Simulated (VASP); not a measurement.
# Zr4HS8 in VASP: further runs

Zr4HS8 is run at these levels: LDA; tasks: single point.

All numbers are computed with VASP 6.6.1; they aren't measurements. Logs are shortened: lines on timing, memory, paths and dates and some standing lists are left out, and cuts for length are marked.

## 1. The cell of the first run

The cell holds a slab with vacuum, 13 atoms: a = 7.360 Å, b = 7.360 Å, c = 15.900 Å, α = 90.00°, β = 90.00°, γ = 120.00°.

## 2. Single point, LDA, collinear spin, zero start

The input, INCAR:

```
ALGO     = Normal         # electronic algorithm
EDIFF    = 1E-6           # SCF threshold, eV
ENCUT    = 400            # plane-wave cutoff, eV
GGA      = CA             # functional
GGA_COMPAT= F            
ISIF     = 2              # what is computed and relaxed
ISMEAR   = 0              # smearing method
ISPIN    = 2              # spin polarisation
LASPH    = T              # aspherical terms in the spheres
LCHARG   = F              # write CHGCAR
LMAXMIX  = 4              # l up to which the mixer works
LORBIT   = 11             # projections on sites
LREAL    = F              # projectors in reciprocal space
LWAVE    = F              # write WAVECAR
MAGMOM   = 0 0 0 0 0 0 0 0 0 0 0 0 0 # initial moments
NBANDS   = 64             # bands
NELM     = 200            # most SCF steps
NELMDL   = -8           
PREC     = Accurate       # precision mode
SIGMA    = 0.05           # smearing width, eV
```

The input, KPOINTS:

```
k-points
0
Gamma
  2 2 1
```

The input, POSCAR:

```
Zr4HS8
1.0
    7.3600000000      0.0000000000      0.0000000000
   -3.6800000000      6.3739470000      0.0000000000
    0.0000000000      0.0000000000     15.9000000000
Zr S H
4 8 1
Direct
    0.0164050416      0.0115087245      0.1417477358
    0.0239008073      0.5156222667      0.1466052830
    0.5292049932      0.0062080843      0.1494401258
    0.5284604733      0.5278926856      0.1491969811
    0.3570090180      0.1856865142      0.2442620755
    0.1963817644      0.3520790179      0.0597160377
    0.3567697233      0.6819302075      0.2396052201
    0.1969553244      0.8524454314      0.0599756604
    0.8616991464      0.1813355210      0.2369674843
    0.6843505085      0.3452689519      0.0629979874
    0.8622805881      0.6879206871      0.2364123899
    0.6890989942      0.8491634775      0.0546161635
    0.1815130781      0.1158644714      0.2932999371
```

Potentials or basis: VASP PAW LDA potentials, release 64 (Zr_sv, S, H).

Run with:

```sh
cat potpaw_LDA.64/Zr_sv/POTCAR potpaw_LDA.64/S/POTCAR potpaw_LDA.64/H/POTCAR > POTCAR
mpirun -np 1 vasp_std > vasp.out
```

OUTCAR:

```text
EDIFF = 1E-6
   ENCUT = 400
   GGA = CA
   ISIF = 2
   ISMEAR = 0
   ISPIN = 2
   LASPH = T
   LORBIT = 11
   LREAL = F
   NELM = 200
   NELMDL = -8
   PREC = Accurate

 ion  position               nearest neighbor table
   1  0.016  0.012  0.142-  12 2.50   8 2.53   6 2.53  11 2.55   9 2.56   5 2.71   3 3.57   4 3.58
                             2 3.68   2 3.68   4 3.79   3 3.80
   2  0.024  0.516  0.147-  10 2.54   6 2.55   8 2.55  11 2.56   9 2.57   7 2.59   3 3.67   4 3.67
                             1 3.68   1 3.68   4 3.69   3 3.70
   3  0.529  0.006  0.149-   7 2.52  12 2.52   9 2.54   8 2.55  10 2.56   5 2.70   4 3.52   1 3.57
                             2 3.67   2 3.70   1 3.80   4 3.84
   4  0.528  0.528  0.149-   7 2.53  11 2.54  12 2.54   6 2.55  10 2.56   5 2.65   3 3.52   1 3.58
                             2 3.67   2 3.69   1 3.79   3 3.84
   5  0.357  0.186  0.244-  13 1.37   4 2.65   3 2.70   1 2.71
   6  0.196  0.352  0.060-   1 2.53   2 2.55   4 2.55
   7  0.357  0.682  0.240-   3 2.52   4 2.53   2 2.59
   8  0.197  0.852  0.060-   1 2.53   2 2.55   3 2.55
   9  0.862  0.181  0.237-   3 2.54   1 2.56   2 2.57
  10  0.684  0.345  0.063-   2 2.54   4 2.56   3 2.56
  11  0.862  0.688  0.236-   4 2.54   1 2.55   2 2.56
  12  0.689  0.849  0.055-   1 2.50   3 2.52   4 2.54
  13  0.182  0.116  0.293-   5 1.37

  LATTYP: Found a hexagonal cell.
 ALAT       =     7.3600000000
 C/A-ratio  =     2.1603260870

  Lattice vectors:

 A1 = (   7.3600000000,   0.0000000000,   0.0000000000)
 A2 = (  -3.6800000000,   6.3739470000,   0.0000000000)
 A3 = (   0.0000000000,   0.0000000000,  15.9000000000)

Analysis of symmetry for initial positions (statically):
=====================================================================
 Subroutine PRICEL returns:
 Original cell was already a primitive cell.

 Routine SETGRP: Setting up the symmetry group for a
 hexagonal supercell.

 Subroutine GETGRP returns: Found  1 space group operations
 (whereof  1 operations were pure point group operations)
 out of a pool of 24 trial point group operations.

The static configuration has the point symmetry C_1 .

Analysis of symmetry for dynamics (positions and initial velocities):
=====================================================================
 Subroutine PRICEL returns:
 Original cell was already a primitive cell.

 Routine SETGRP: Setting up the symmetry group for a
 hexagonal supercell.

 Subroutine GETGRP returns: Found  1 space group operations
 (whereof  1 operations were pure point group operations)
 out of a pool of 24 trial point group operations.

The dynamic configuration has the point symmetry C_1 .

Analysis of structural, dynamic, and magnetic symmetry:
=====================================================================
 Subroutine PRICEL returns:
 Original cell was already a primitive cell.

 Routine SETGRP: Setting up the symmetry group for a
 hexagonal supercell.

 Subroutine GETGRP returns: Found  1 space group operations
 (whereof  1 operations were pure point group operations)
 out of a pool of 24 trial point group operations.

The overall configuration has the point symmetry C_1 .

 Subroutine INISYM returns: Found  1 space group operations
 (whereof  1 operations are pure point group operations),
 and found     1 'primitive' translations

----------------------------------------------------------------------------------------

                                     Primitive cell

  volume of cell :     745.9048

  direct lattice vectors                    reciprocal lattice vectors
     7.360000000  0.000000000  0.000000000     0.135869565  0.078444330  0.000000000
    -3.680000000  6.373947000  0.000000000     0.000000000  0.156888659  0.000000000
     0.000000000  0.000000000 15.900000000     0.000000000  0.000000000  0.062893082

  length of vectors
     7.360000000  7.360000024 15.900000000     0.156888660  0.156888659  0.062893082

  position of ions in fractional coordinates (direct lattice)
[... 72 lines left out ...]
   ISTART =      0    job   : 0-new  1-cont  2-samecut
   ICHARG =      2    charge: 1-file 2-atom 10-const
   ISPIN  =      2    spin polarized calculation?
   LNONCOLLINEAR =      F non collinear calculations
   LSORBIT =      F    spin-orbit coupling
   LASPH  =      T    aspherical Exc in radial PAW
   ENCUT  =  400.0 eV  29.40 Ry    5.42 a.u.  12.00 12.00 25.93*2*pi/ulx,y,z
   NELM   =    200;   NELMIN=  2; NELMDL= -8     # of ELM steps
   EDIFF  = 0.1E-05   stopping-criterion for ELM
   LREAL  =      F    real-space projection
[... 7 lines left out ...]
   TEBEG  =    0.0;   TEEND  =   0.0 temperature during run
   PSTRESS=    0.0 pullay stress
   NELECT =      97.0000    total number of electrons
   NUPDOWN=      -1.0000    fix difference up-down
   EMIN   =  10.00;   EMAX   =-10.00  energy-range for DOS
   EFERMI =   0.00;   METHOD = LEGACY
   ISMEAR =     0;   SIGMA  =   0.05  broadening in eV -4-tet -1-fermi 0-gaus
   EFERMI_NEDOS =   21; number of points for ismear=-14 and -15
   IALGO  =     38    algorithm
   IMIX   =      4    mixing-type and parameters
     AMIX     =   0.40;   BMIX     =  1.00
     AMIX_MAG =   1.60;   BMIX_MAG =  1.00
  volume/ion in A,a.u.               =      57.38       387.20
  Fermi-wavevector in a.u.,A,eV,Ry     =   0.829413  1.567364  9.359805  0.687926
  Thomas-Fermi vector in A             =   1.941956
   LORBIT       =     11    0 simple, 1 ext, 2 COOP (PROOUT), +10 PAW based schemes
   GGA     = CA    functional components
   LHFCALC =     F    Hartree Fock is set to
   AEXX    =    0.0000 exact exchange contribution
   IVDW    =     0    specifies the selected vdW correction
   LEPSILON=     F    determine dielectric tensor
   LRPA    =     F    only Hartree local field effects (RPA)
 spin polarized calculation
 Gauss-broadening in eV      SIGMA  =   0.05
  energy-cutoff  :      400.00
  volume of cell :      745.90
 maximum number of plane-waves:     13552
   NGX = 25   NGY = 25   NGZ = 51

 number of electron      96.9999997 magnetization      -0.0000066

 number of electron      96.9999997 magnetization       0.0000004

 Free energy of the ion-electron system (eV)
  ---------------------------------------------------
  ext. energy  EPLUGINS =         0.00000000
  ---------------------------------------------------
  free energy    TOTEN  =       -95.37283316 eV

  energy without entropy =      -95.36408079  energy(sigma->0) =      -95.36845697

 E-fermi :  -1.2542     XC(G=0):  -4.2292

 val. band max:       -1.2916779035   @ k =   0.0000   0.0000   0.0000
 cond. band min:      -1.2098144811   @ k =   0.0000   0.0000   0.0000
 fundamental gap:      0.0818634224
 Fermi energy:        -1.2542112986

 spin component 1

 k-point     1 :       0.0000    0.0000    0.0000
  band No.  band energies     occupation
      1     -50.8443      1.00000
      2     -50.8235      1.00000
      3     -50.8158      1.00000
      4     -50.7890      1.00000
      5     -29.2288      1.00000
      6     -29.2036      1.00000
[... 241 lines left out ...]
     59       1.0365      0.00000
     60       1.0617      0.00000
 Fermi energy:        -1.2542112986

 spin component 2

 k-point     1 :       0.0000    0.0000    0.0000
  band No.  band energies     occupation
      1     -50.8443      1.00000
      2     -50.8235      1.00000
      3     -50.8158      1.00000
      4     -50.7890      1.00000
      5     -29.2288      1.00000
      6     -29.2036      1.00000
[... 241 lines left out ...]
     59       1.0365      0.00000
     60       1.0617      0.00000
 [bands above 60 left out]

------------------------ aborting loop because EDIFF is reached ----------------------------------------

  FORCE on cell =-STRESS in cart. coord.  units (eV):
  Direction    XX          YY          ZZ          XY          YZ          ZX
  --------------------------------------------------------------------------------------
  -------------------------------------------------------------------------------------
  Total       -6.4306280     -5.5737123      0.0499388     -0.5070446      0.2115642      0.6368666
  in kB      -13.8127638    -11.9721387      0.1072669     -1.0891140      0.4544325      1.3679672
  external PRESSURE =      -8.5592119 kB  Pullay stress =       0.0000000 kB

 VOLUME and BASIS-vectors are now :
 -----------------------------------------------------------------------------
  energy-cutoff  :      400.00
  volume of cell :      745.90
      direct lattice vectors                 reciprocal lattice vectors
     7.360000000  0.000000000  0.000000000     0.135869565  0.078444330  0.000000000
    -3.680000000  6.373947000  0.000000000     0.000000000  0.156888659  0.000000000
     0.000000000  0.000000000 15.900000000     0.000000000  0.000000000  0.062893082

 POSITION                                       TOTAL-FORCE (eV/Angst)
 -----------------------------------------------------------------------------------
      0.07839      0.07336      2.25379        -0.006398     -0.008607     -0.025614
     -1.72158      3.28655      2.33102        -0.064348     -0.029046      0.042790
      3.87210      0.03957      2.37610        -0.038926     -0.030307      0.019810
      1.94682      3.36476      2.37223        -0.057669      0.020312     -0.013485
      1.94426      1.18356      3.88377         0.227460      0.109167     -0.083562
      0.14972      2.24413      0.94948        -0.021553      0.011308     -0.024065
      0.11632      4.34659      3.80972        -0.030375     -0.039448      0.057807
     -1.68741      5.43344      0.95361        -0.006973     -0.031537     -0.000385
      5.67479      1.15582      3.76778         0.014205     -0.049636     -0.009275
      3.76623      2.20073      1.00167        -0.054183     -0.028731     -0.003377
      3.81484      4.38477      3.75896        -0.040903      0.047442      0.019452
      1.94685      5.41252      0.86840        -0.019899      0.007740     -0.057873
      0.90956      0.73851      4.66347         0.099562      0.021342      0.077778
 -----------------------------------------------------------------------------------
    total drift:                                0.000265      0.000160     -0.000734

  FREE ENERGIE OF THE ION-ELECTRON SYSTEM (eV)
  ---------------------------------------------------
  free  energy   TOTEN  =       -95.3728331618 eV

  energy  without entropy=      -95.3640807882  energy(sigma->0) =      -95.36845697

 total charge

# of ion       s       p       d       tot
------------------------------------------
    1        2.176   6.019   1.513   9.708
    2        2.176   6.021   1.482   9.680
    3        2.172   6.016   1.518   9.706
    4        2.172   6.018   1.512   9.703
    5        1.315   2.467   0.000   3.782
    6        1.340   2.414   0.000   3.754
    7        1.341   2.411   0.000   3.752
    8        1.340   2.414   0.000   3.754
    9        1.338   2.414   0.000   3.753
   10        1.340   2.408   0.000   3.749
   11        1.339   2.415   0.000   3.754
   12        1.344   2.408   0.000   3.752
   13        0.507   0.037   0.000   0.544
--------------------------------------------------
tot         19.899  43.465   6.026  69.390

 magnetization (x)

# of ion       s       p       d       tot
------------------------------------------
    1       -0.000  -0.000  -0.000  -0.000
    2       -0.000  -0.000  -0.000  -0.000
    3       -0.000  -0.000   0.000  -0.000
    4        0.000  -0.000   0.000   0.000
    5        0.000   0.000   0.000   0.000
    6        0.000   0.000   0.000   0.000
    7       -0.000   0.000   0.000   0.000
    8        0.000   0.000   0.000   0.000
    9        0.000   0.000   0.000   0.000
   10        0.000   0.000   0.000   0.000
   11        0.000   0.000   0.000   0.000
   12        0.000   0.000   0.000   0.000
   13        0.000  -0.000   0.000   0.000
--------------------------------------------------
tot         -0.000  -0.000   0.000  -0.000
```

Run time: 13 min. Hardware: 1 thread of Oxide Virtual Turin-like, shared host; peak memory 0.53 GiB.

Results:

| Quantity | Value |
| --- | --- |
| Free energy | -95.3728 eV |
| Largest force | 0.266 eV/Å |
| Net moment | 0.00 μB per cell |
| Valence electrons inside the program's atomic spheres | Zr 9.71, 9.68, 9.70 (each value once); S 3.78, 3.75 (each value once); H 0.54 |

Forces in eV/Å, atoms in the order of the input:
```
Zr  -0.006 -0.009 -0.026
Zr  -0.064 -0.029  0.043
Zr  -0.039 -0.030  0.020
Zr  -0.058  0.020 -0.013
S    0.227  0.109 -0.084
S   -0.022  0.011 -0.024
S   -0.030 -0.039  0.058
S   -0.007 -0.032  0.000
S    0.014 -0.050 -0.009
S   -0.054 -0.029 -0.003
S   -0.041  0.047  0.019
S   -0.020  0.008 -0.058
H    0.100  0.021  0.078
```

Caveat: the k points lie up to 0.49 Å⁻¹ apart; there is no dipole correction, which matters where the two faces differ; no moment was typed at the start, so none could form.

## 3. Single point, LDA, collinear spin, zero start

The input, INCAR:

```
  PREC = Accurate
  ENCUT = 400
  EDIFF = 1E-6
  ISMEAR = 0
  SIGMA = 0.05
  LREAL = F
  LASPH = T
  NELM = 200
  ALGO = Normal
  ISIF = 2
  LWAVE = F
  LCHARG = T
  ISPIN = 2
  MAGMOM = 0 0 0 0 0 0 0 0 0 0 0 0 0
  LORBIT = 11
  LMAXMIX = 4
  LELF = T
  LVHAR = T
  NBANDS = 64
  GGA_COMPAT = F
  NELMDL = -8
```

The input, KPOINTS:

```
Automatic mesh
0
Gamma
  2 2 1
```

The input, POSCAR:

```
Zr4HS8
1.0
    7.3600000000      0.0000000000      0.0000000000
   -3.6800000000      6.3739470000      0.0000000000
    0.0000000000      0.0000000000     15.9000000000
Zr S H
4 8 1
Direct
    0.0186961823      0.0064051364      0.1453203774
    0.0174537642      0.5197868762      0.1493282390
    0.5138440262      0.0141372371      0.1521145283
    0.5157863868      0.5176208713      0.1488369182
    0.3502303658      0.1836118185      0.2411834591
    0.1814476228      0.3481050282      0.0628920126
    0.3496038556      0.6802289068      0.2395049057
    0.1860688986      0.8471138841      0.0590973585
    0.8571255190      0.1870798424      0.2488755975
    0.6844568513      0.3441213113      0.0623044654
    0.8503121261      0.6832609371      0.2379600629
    0.6817887719      0.8482715655      0.0611005660
    0.0272149543      0.1331826261      0.2663244654
```

Potentials or basis: VASP PAW LDA potentials, release 64 (Zr_sv, S, H).

Run with:

```sh
cat potpaw_LDA.64/Zr_sv/POTCAR potpaw_LDA.64/S/POTCAR potpaw_LDA.64/H/POTCAR > POTCAR
mpirun -np 1 vasp_std > vasp.out
```

Run time: 13 min. Hardware: 1 thread of Oxide Virtual Turin-like, shared host; peak memory 0.54 GiB.

It converged, with:

```
Free energy                                           : -95.2719 eV
Largest force                                         : 0.651 eV/Å
Net moment                                            : 0.00 μB per cell
Valence electrons inside the program's atomic spheres : Zr 9.74, 9.69, 9.68 (each value once); S 3.73, 3.76, 3.75, 3.72 (each value once); H 0.49
```

Forces on the atoms (eV/Å):
```
Zr   0.084 -0.023 -0.082
Zr   0.044  0.048 -0.018
Zr   0.006 -0.111 -0.013
Zr   0.017 -0.030  0.042
S    0.051 -0.056 -0.059
S    0.007  0.014 -0.002
S    0.016 -0.038  0.086
S    0.095 -0.025 -0.051
S    0.179  0.015  0.168
S    0.059 -0.043  0.036
S    0.038  0.056  0.052
S   -0.009 -0.042 -0.004
H   -0.587  0.235 -0.154
```

Levels at points of the mesh, in eV from the Fermi level:
Spin up:
```tsv
k point	band 46	band 47	band 48	band 49	band 50	band 51
(0.00, 0.00, 0.00)	-1.96	-1.27	-1.16	-0.26	0.01	0.11
(0.50, 0.00, 0.00)	-1.94	-1.66	-1.52	0.23	0.42	0.98
(0.00, 0.50, 0.00)	-1.97	-1.67	-1.50	-0.01	0.42	1.06
(0.50, 0.50, 0.00)	-1.92	-1.66	-1.54	0.24	0.41	0.98
```
Spin down:
```
           k point  band 45  band 46  band 47  band 48  band 49  band 50  band 51  band 52
(0.00, 0.00, 0.00)    -2.06    -1.96    -1.27    -1.16    -0.26     0.01     0.11     0.48
(0.50, 0.00, 0.00)    -2.02    -1.94    -1.66    -1.52     0.23     0.42     0.98     1.09
(0.00, 0.50, 0.00)    -2.07    -1.97    -1.67    -1.50    -0.01     0.42     1.06     1.12
(0.50, 0.50, 0.00)    -2.06    -1.92    -1.66    -1.54     0.24     0.41     0.98     1.08
```

Caveat: the k points lie up to 0.49 Å⁻¹ apart; there is no dipole correction, which matters where the two faces differ; no moment was typed at the start, so none could form.
